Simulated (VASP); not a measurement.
Zr12B (a cell with a defect): single point with PBE

Zr12B (a cell with a defect):

```
Zr B
1.0
     6.46000    0.00000    0.00000
    -4.84500    8.39179    0.00000
     0.00000    0.00000    5.14539
Zr B
12 1
Direct
  0.06593 0.98550 0.94283
  0.10887 0.20389 0.48953
  0.99434 0.34842 0.00633
  0.16187 0.55748 0.53295
  0.96329 0.64608 0.02957
  0.20072 0.89280 0.43871
  0.61031 0.03149 0.00545
  0.64390 0.23123 0.50278
  0.46295 0.32376 0.01163
  0.63251 0.53969 0.52892
  0.48988 0.67519 0.03484
  0.68519 0.87288 0.51545
  0.31901 0.80725 0.79161
```

| Quantity | Value |
| --- | --- |
| Program | VASP 6.6.1 |
| Task | single point |
| Functional | PBE |
| Potentials or basis | VASP PAW PBE potentials, release 64 (Zr_sv, B) |
| Cutoff | 520 eV |
| k mesh | 3 × 2 × 3 |
| Occupations | gaussian, width 0.1 eV |
| Spin | no spin polarisation |

* Pressure: 3.1 GPa
* Largest force: 0.175 eV/Å
* Band gap on the k mesh: zero (an odd number of electrons rules out a gap without spin polarisation)

Forces in eV/Å, atoms in the order of the input:
```
Zr  -0.078 -0.033 -0.025
Zr   0.016  0.016  0.009
Zr   0.035 -0.018  0.020
Zr   0.053  0.028  0.003
Zr   0.094 -0.008  0.001
Zr  -0.140  0.044 -0.001
Zr  -0.107 -0.029  0.023
Zr   0.025  0.017  0.035
Zr   0.033 -0.020  0.018
Zr   0.061  0.040  0.011
Zr   0.064 -0.004  0.016
Zr  -0.130  0.033  0.034
B    0.074 -0.066 -0.144
```

Stress tensor (GPa, compression positive):
```
 1.11 -0.65  1.49
-0.65  4.75 -0.80
 1.49 -0.80  3.30
```

Levels at points of the mesh, in eV from the Fermi level:
```csv
k point,band 70,band 71,band 72,band 73,band 74,band 75,band 76,band 77,band 78,band 79
"(0.00, 0.00, 0.00)",-0.48,-0.45,-0.14,0.16,0.21,0.36,0.40,0.54,0.64,0.86
"(0.00, 0.50, 0.00)",-0.39,-0.28,-0.11,0.06,0.24,0.30,0.38,0.48,0.68,0.77
```

Run time: 4.5 min on 1 thread of Intel(R) Xeon(R) 6975P-C (Granite Rapids) (shared host), peak memory 0.43 GiB.

Caveat: the k points lie up to 0.41 Å⁻¹ apart, too coarse for converged energies and pressures of a metal.
